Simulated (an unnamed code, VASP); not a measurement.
# Sc3NbO2: VASP beside the unnamed code

```
Sc Nb O
1.0
     4.07227    0.00000    0.00000
    -2.03614    3.52669    0.00000
     0.00000    0.00000    6.92523
Sc Nb O
3 1 2
Direct
  0.33333 0.66667 0.00000
  0.66667 0.33333 0.00000
  0.00000 0.00000 0.00000
  0.00000 0.00000 0.50000
  0.00000 0.00000 0.27677
  0.00000 0.00000 0.72323
```

Alike in both runs: task relaxation of cell and atoms; functional PBE; k mesh 6 × 6 × 4; occupations gaussian, width 0.1 eV; no spin polarisation.

|  | VASP | unnamed code |
| --- | --- | --- |
| version | VASP 6.6.1 | unnamed code |
| potentials or method | VASP PAW PBE potentials, release 64 (Sc_sv, Nb_sv, O) | scalar-relativistic, plane waves, PAW |
| plane-wave cutoff (eV) | 800 | 420 |
| valence electrons in the cell | 58 | 58 |

The unnamed code gave:

```
gap on the k mesh at the Fermi level, each at its own relaxed structure (eV)  : none
relaxed volume (Å³/atom)                                                      : 33.28
relaxed length of the cell vector where the two differ most in proportion (Å) : 5.466
```

Task: Which values does VASP return?

Result: gap on the k mesh at the Fermi level, each at its own relaxed structure (eV): none; relaxed volume (Å³/atom): 33.40; relaxed length of the cell vector where the two differ most in proportion (Å): 5.475.

A gap of «none» marks a metal or a gap that the smearing closes.

Noted on VASP's run: the volume moved by over 15 %.

How long it took:

- unnamed code: 99 s of wall time on 1 thread of an Intel Xeon at 2.7 GHz, started by `dft run input.yaml --threads 1 --pin off --max-ram 2560MiB --backend cpu --events-out ev --progress --plain --runs-dir out`.

Each time is that of a single run on a shared host, so it is rough. The unnamed code's time covers its whole relaxation, of 14 steps. The unnamed code was a development build. These times show the scale of the cost.
